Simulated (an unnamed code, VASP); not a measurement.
**Yb: VASP beside the unnamed code**

Contents of POSCAR:

```
Yb
1.0
   -2.1075628599      2.1075628599      2.1075628599
    2.1075628599     -2.1075628599      2.1075628599
    2.1075628599      2.1075628599     -2.1075628599
Yb
1
Direct
    0.0000000000      0.0000000000      0.0000000000
```

File INCAR.step1:

```
SYSTEM = Yb
PREC = Accurate
ENCUT = 520
ISMEAR = -1
SIGMA = 0.05
LREAL = .FALSE.
LASPH = .TRUE.
NELM = 150
ISPIN = 2
MAGMOM = 1
LMAXMIX = 6
NBANDS = 22
GGA = PE
ALGO = Normal
EDIFF = 1E-4
LWAVE = .TRUE.
LCHARG = .FALSE.
```

The input INCAR.step2:

```
SYSTEM = Yb
PREC = Accurate
ENCUT = 520
EDIFF = 1E-7
ISMEAR = -1
SIGMA = 0.05
LREAL = .FALSE.
LASPH = .TRUE.
NELM = 150
ALGO = Normal
ISIF = 2
LWAVE = .FALSE.
LCHARG = .TRUE.
ISPIN = 2
MAGMOM = 1
LORBIT = 11
LMAXMIX = 6
METAGGA = R2SCAN
LMIXTAU = .TRUE.
LELF = .TRUE.
LVHAR = .TRUE.
NBANDS = 22
ISTART = 1
```

KPOINTS

```
regular mesh
0
G
  9 9 9
  0 0 0
```

Contents of input.yaml:

```yaml
crystal:
  lattice:
    - [-2.1075628599, 2.1075628599, 2.1075628599]
    - [2.1075628599, -2.1075628599, 2.1075628599]
    - [2.1075628599, 2.1075628599, -2.1075628599]
  atoms:
    - { symbol: Yb, position: [0.0, 0.0, 0.0], spin: 1.0 }
hamiltonian:
  xc: r2scan
  pseudopotentials: { kind: paw }
magnetization:
  spin_polarized: true
kpoints:
  mp_grid: { grid: [9, 9, 9] }
scf:
  occupations: { method: fermi_dirac, width: 0.05 }
output:
  forces: true
  stress: true
  eigenvalues: true
  write_density: true
  write_potential: true
  elf: true
  volumetric_format: npy
```

Alike in both runs: task single point; functional r2SCAN; k mesh 9 × 9 × 9; occupations fermi-dirac, width 0.05 eV; collinear spin.

```csv
,VASP,unnamed code
version,VASP 6.6.1,unnamed code
potentials or method,"VASP PAW PBE potentials, release 64 (Yb)",unnamed-code PAW
plane-wave cutoff (eV),520,500
valence electrons in the cell,24,24
```

```tsv
	VASP	unnamed code	unnamed code less VASP
gap on the k mesh at the Fermi level (eV)	none	none	-
pressure (GPa)	-2.2	-1.9	+0.30
net moment per atom (μB)	0.00	0.00	0.000
```

VASP's potentials were made for PBE, not for r2SCAN. A gap of «none» marks a metal or a gap that the smearing closes. The functional is the same, so the differences come from potentials, cutoffs and numerics.

Neither program's run includes spin-orbit coupling. Noted on the unnamed code's run: the magnetic or orbital state may not be the lowest.

Run times:

|  | VASP | unnamed code |
| --- | --- | --- |
| wall time | not given | 9.8 s |
| run on | 1 core | 2 threads |
| processor | Intel Xeon Platinum 8259CL (Skylake/Cascade Lake) | Arm Neoverse V1 |
| launch command | `mpirun -np 1 vasp_std > vasp.out` | `dft run input.yaml --threads 2 --pin off --max-ram 5632MiB --backend cpu --events-out ev --progress --plain --runs-dir out` |

Each time is that of a single run on a host shared with other jobs, which can slow it. A run may also have computed things that aren't shown. The unnamed code was a development build. These times show the scale of the cost.
